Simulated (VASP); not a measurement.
Set up this calculation in VASP 6.6.1, as the native input.

```yaml
Task: single point
Functional: PBEsol
Potentials_or_basis: VASP PAW PBE potentials, release 64 (Cr_pv, Ge_d)
Cutoff: 520 eV
k_mesh: 3 × 3 × 3
Occupations: gaussian, width 0.05 eV
Spin: collinear spin, ferromagnetic start
Starting_moments: "[2.0, 0.0, 0.0, 0.0, 0.0, 0.0, 0.0, 0.0, 0.0, 0.0, 0.0, 0.0, 0.0, 0.0, 0.0, 0.0] μB"
Hubbard_terms: Cr d U = 3.0 eV
Dipole_correction: no
Further_INCAR_settings: LREAL = Auto; ALGO = Normal; EDIFF = 1e-07; NBANDS = 129
```

The structure of CrGe15 lies in POSCAR:

```
CrGe15
1.0
    0.0000000000      5.6575400000      5.6575400000
    5.6575400000      0.0000000000      5.6575400000
    5.6575400000      5.6575400000      0.0000000000
Cr Ge
1 15
Direct
    0.0000000000      1.0000000000      1.0000000000
    0.0006439391      0.0006439391      0.4993560609
    0.0006439391      0.4993560609      0.0006439391
    0.0006439391      0.4993560609      0.4993560609
    0.4993560609      0.0006439391      0.0006439391
    0.4993560609      0.0006439391      0.4993560609
    0.4993560609      0.4993560609      0.0006439391
    0.5000000000      0.5000000000      0.5000000000
    0.1271381710      0.1271381710      0.1271381710
    0.1271381710      0.1271381710      0.6185854871
    0.1271381710      0.6185854871      0.1271381710
    0.1250830096      0.6249723301      0.6249723301
    0.6185854871      0.1271381710      0.1271381710
    0.6249723301      0.1250830096      0.6249723301
    0.6249723301      0.6249723301      0.1250830096
    0.6249723301      0.6249723301      0.6249723301
```

One way to write it, as run:

INCAR

```
SYSTEM = CrGe15
PREC = Accurate
ENCUT = 520
EDIFF = 1E-7
ISMEAR = 0
SIGMA = 0.05
LREAL = Auto
LASPH = .TRUE.
NELM = 150
ALGO = Normal
ISIF = 2
LWAVE = .FALSE.
LCHARG = .FALSE.
ISPIN = 2
MAGMOM = 2 0 0 0 0 0 0 0 0 0 0 0 0 0 0 0
LORBIT = 11
LMAXMIX = 4
LDAU = .TRUE.
LDAUTYPE = 2
LDAUL = 2 -1
LDAUU = 3 0
LDAUJ = 0 0
LDAUPRINT = 1
GGA = PS
NBANDS = 129
```

KPOINTS

```
Automatic mesh
0
G
  3 3 3
  0 0 0
```

Potentials or basis: VASP PAW PBE potentials, release 64 (Cr_pv, Ge_d).

Run with:

```sh
$ cat potpaw_PBE.64/Cr_pv/POTCAR potpaw_PBE.64/Ge_d/POTCAR > POTCAR
$ mpirun -np 1 vasp_std > vasp.out
```

It gave:

```yaml
Pressure: 1.5 GPa
Largest_force: 0.082 eV/Å
Net_moment: 4.81 μB per cell
Site_moments: Cr +3.96; Ge +0.02, +0.01 (each value once) μB
Valence_electrons_inside_the_program's_atomic_spheres: Cr 10.70; Ge 12.41, 12.42, 12.40 (each value once)
```

Caveat: the PAW data sets were made with another functional, which shifts forces and pressure a little; the U is typed as a test and isn't derived for this compound.

Wall time 36 min on 1 thread of Oxide Virtual Turin-like Processor (shared host), peak memory 0.76 GiB.
